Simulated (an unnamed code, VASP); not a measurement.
Rh: VASP beside the unnamed code

File INCAR:

```
PREC = Accurate
ENCUT = 520
EDIFF = 1E-6
ISMEAR = 0
SIGMA = 0.15
LREAL = False
LASPH = True
NELM = 80
ALGO = Fast
ISIF = 2
LWAVE = False
LCHARG = True
LELF = True
LVHAR = True
NBANDS = 14
```

Contents of KPOINTS:

```
regular mesh
0
Gamma
  22 22 22
```

Contents of POSCAR:

```
Rh
1.0
    0.0000000000      2.2431294633      1.5246550962
    2.2431294633      0.0000000000      1.5246550962
    2.2431294633      2.2431294633      0.0000000000
Rh
1
Direct
    0.0000000000      0.0000000000      0.0000000000
```

Input for the unnamed code:

```yaml
crystal:
  lattice:
    - [0.0, 2.2431294633, 1.5246550962]
    - [2.2431294633, 0.0, 1.5246550962]
    - [2.2431294633, 2.2431294633, 0.0]
  atoms:
    - { symbol: Rh, position: [0.0, 0.0, 0.0] }
basis:
  ecutwfc: 420
kpoints:
  mp_grid: { grid: [22, 22, 22] }
hamiltonian:
  xc: lda
  pseudopotentials: { kind: paw, paw: { folder: soft_1 } }
scf:
  occupations: { method: gaussian, width: 0.15 }
output:
  forces: true
  stress: true
  eigenvalues: true
```

Alike in both runs: task single point; functional LDA; k mesh 22 × 22 × 22; occupations gaussian, width 0.15 eV; no spin polarisation.

```csv
,VASP,unnamed code
version,VASP 6.6.1,unnamed code
potentials or method,"VASP PAW LDA potentials, release 64 (Rh_pv)","scalar-relativistic, plane waves, PAW"
plane-wave cutoff (eV),520,420
valence electrons in the cell,15,17
```

The unnamed code gave:

- gap on the k mesh at the Fermi level (eV): none
- pressure (GPa): -26.0
- traceless stress, the component that is largest in VASP (GPa): -5.97

Q: Which values does VASP return?

A: gap on the k mesh at the Fermi level (eV): none; pressure (GPa): -25.5; traceless stress, the component that is largest in VASP (GPa): -5.89.

The unnamed code warns that its potentials were made for another functional, while VASP's fit it. LDA's correlation is that of Perdew and Zunger in VASP and of Perdew and Wang (1992) in the unnamed code. A gap of «none» marks a metal or a gap that the smearing closes. VASP's potentials hold 15 valence electrons a cell and the unnamed code's 17, so a difference there can come from the potentials and not from the codes.

How long it took:

- unnamed code: 18 s of wall time on 1 thread of an Arm Neoverse N1, started by `dft run input.yaml --threads 1 --pin off --max-ram 2048MiB --backend cpu --events-out ev --progress --plain --runs-dir out`.

Each time is that of a single run on a shared host, so it is rough. A run may also have computed things that aren't shown. The unnamed code was a development build.
